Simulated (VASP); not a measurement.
Runs of VASP 6.6.1 on P. The structure is that of space group Im-3m (No. 229), or close to it. The cells are those of the table. This isn't the form of P at room conditions, which is orthorhombic.

```tsv
task	cell	gap on the mesh (eV)	pressure (GPa)
single point	a = 2.232 Å, angles 109.5°, 1 atom	none	(a)
relaxation of cell and atoms	relaxed to 200 GPa from a = 2.142 Å, angles 109.5°, 1 atom	none	200.0
relaxation of cell and atoms	relaxed to 400 GPa from a = 2.010 Å, angles 109.5°, 1 atom	none	400.0
single point	a = 2.066 Å, angles 109.5°, 1 atom	none	298.3
```

Alike in all rows: level PBEsol+D3(BJ); potentials or basis VASP PAW PBE potentials, release 64 (P); no spin polarisation; k mesh 24 × 24 × 24; cutoff (eV) 500; smearing gaussian 0.1 eV.

Task: Fill in the values left out.

Result: (a) 119.6.

Caveats: the PAW data sets were made with another functional, which shifts forces and pressure a little; an odd number of electrons without spin polarisation forces a metal; a magnetic or distorted state may lie lower; the cell stands under pressure (at least some runs); the cell is relaxed towards a set pressure, so the run minimises the enthalpy, not the energy (at least some runs).

A gap of «none» marks levels without a gap at the run's occupations.

Wall-clock times: PBEsol+D3(BJ) single point (2 runs), 11 s each; PBEsol+D3(BJ) cell relaxation (2 runs), 9.7 to 18 s each. They ran on one MPI rank of Intel Xeon (Emerald Rapids) or Intel Xeon 8481C. Launch command: `mpirun -np 1 vasp_std > vasp.out`. The times give a sense of scale, and aren't a controlled comparison. The hosts were shared with other jobs, which can slow a run.
